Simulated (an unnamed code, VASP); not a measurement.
# Two plane-wave programs on CdTe

```
Cd Te
1.0
     0.01840    3.32450    3.29044
     3.32450    0.01840    3.29044
     3.34290    3.34290    0.00000
Cd Te
1 1
Direct
  0.00106 0.00106 0.99894
  0.24894 0.24894 0.25106
```

Change from the starting cell: strained cell.

Alike in both runs: functional PBE; k mesh 8 × 8 × 8; occupations gaussian, width 0.02 eV; no spin polarisation.

The unnamed code relaxed the structure, and its values are those at the end. VASP's run is a single point on that final structure, the one shown.

|  | VASP | unnamed code |
| --- | --- | --- |
| version | VASP 6.6.1 | unnamed code |
| potentials or method | VASP PAW PBE potentials, release 64 (Cd, Te), cutoff 500 eV | scalar-relativistic, plane waves, PAW |
| valence electrons in the cell | 18 | 36 |

```csv
,VASP,unnamed code,unnamed code less VASP
gap on the k mesh at the Fermi level (eV),0.55,0.55,+0.001
least direct gap on the mesh (eV),0.55,0.55,+0.001
pressure (GPa),0.0,-0.1,-0.10
```

VASP's potentials hold 18 valence electrons a cell and the unnamed code's 36, so a difference there can come from the potentials and not from the codes. The unnamed code's warnings: stress scf threshold loose.

Neither program's run includes spin-orbit coupling.

Time and hardware:

- unnamed code: 11 s of wall time on 4 threads of an Intel Xeon Platinum 8259CL (Skylake/Cascade Lake), started by `dft run input.yaml --threads 4 --pin off --max-ram 10240MiB --backend cpu --events-out ev --progress --plain --runs-dir out`.

Each time is that of a single run on a host shared with other jobs, which can slow it. The unnamed code's time covers its whole relaxation, of 2 steps. The unnamed code was a development build.
